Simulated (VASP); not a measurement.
A run of VASP 6.6.1 is set up as follows.

Contents of INCAR:

```
PREC = Accurate
ENCUT = 400
EDIFF = 1E-6
ISMEAR = 0
SIGMA = 0.04
LREAL = False
LASPH = True
NELM = 120
ALGO = Normal
ISIF = 2
LWAVE = False
LCHARG = False
LDIPOL = True
IDIPOL = 3
DIPOL = 0.5 0.5 0.632
GGA = PE
IVDW = 12
NBANDS = 24
GGA_COMPAT = False
NELMDL = -8
```

File KPOINTS:

```
Automatic mesh
0
Gamma
  6 6 1
```

POSCAR

```
Sb
1.0
    7.1718712849      0.0000000000      0.0000000000
   -3.5859356425      6.2110227608      0.0000000000
    0.0000000000      0.0000000000     22.7500000000
Sb
6
Direct
    0.7777780000      0.5555560000      0.5985625041
    0.4480074826      0.9052136559      0.5952210865
    0.1231035515      0.2368895726      0.5944309426
    0.4417354387      0.2270740355      0.6703969610
    0.1219304778      0.5668925600      0.6673175367
    0.7845008069      0.9030236728      0.6649665990
```

Potentials or basis: VASP PAW PBE potentials, release 64 (Sb).

Launch:

```console
$ cat potpaw_PBE.64/Sb/POTCAR > POTCAR
$ mpirun -np 1 vasp_std > vasp.out
```

Task: What does it give for the dispersion energy per atom?

Result: -0.228 eV.

Task: Predict the largest force.

Result: 0.153 eV/Å.

Task: What does it give for the band gap on the k mesh?

Result: 1.34 eV.

Forces on the atoms (eV/Å):
```
Sb  -0.017  0.062 -0.139
Sb   0.008 -0.041 -0.026
Sb  -0.001 -0.034  0.010
Sb   0.023  0.018 -0.014
Sb   0.001 -0.023  0.067
Sb  -0.014  0.018  0.102
```

Caveat: spin-orbit coupling is left out, which moves the levels of the heavy elements.

Run time: the PBE+D3(BJ) single point behind this (6 atoms in its input) took 15 min (wall time) on one MPI rank of virtual AMD Turin. The host was shared with other jobs, which can slow a run.
